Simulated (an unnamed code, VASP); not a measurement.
**Two plane-wave programs on Ga**

```
CELL_PARAMETERS angstrom
2.91586 0.00000 0.00000
-1.45793 2.52521 0.00000
0.00000 0.00000 7.82300
ATOMIC_POSITIONS crystal
Ga 0.66667 0.33333 0.67613
Ga 0.66667 0.33333 0.32387
Ga 0.00000 0.00000 0.00000
```

Alike in both runs: functional PBE; k mesh 18 × 18 × 8; occupations gaussian, width 0.1 eV; no spin polarisation.

The unnamed code relaxed the structure, and its values are those at the end. VASP's run is a single point on that final structure, the one shown.

```csv
,VASP,unnamed code
version,VASP 6.6.1,unnamed code
potentials or method,"VASP PAW PBE potentials, release 64 (Ga_d)","scalar-relativistic, plane waves, PAW"
plane-wave cutoff (eV),520,420
valence electrons in the cell,39,39
```

```csv
,VASP,unnamed code,unnamed code less VASP
gap on the k mesh at the Fermi level (eV),none,none,-
pressure (GPa),0.0,0.0,+0.01
```

A gap of «none» marks a metal or a gap that the smearing closes.

Run times:

|  | unnamed code | VASP |
| --- | --- | --- |
| wall time | 294 s | not given |
| run on | 1 thread | 1 core |
| processor | Intel Xeon Platinum 8559C (Emerald Rapids) | Intel Xeon Platinum 8275CL (Skylake/Cascade Lake) |
| launch command | `dft run input.yaml --threads 1 --pin off --max-ram 2560MiB --backend cpu --events-out ev --progress --plain --runs-dir out` | `mpirun -np 1 vasp_std > vasp.out` |

Each time is that of a single run on a shared host, so it is rough. The unnamed code's time covers its whole relaxation, of 21 steps. The unnamed code was a development build. These times show the scale of the cost.
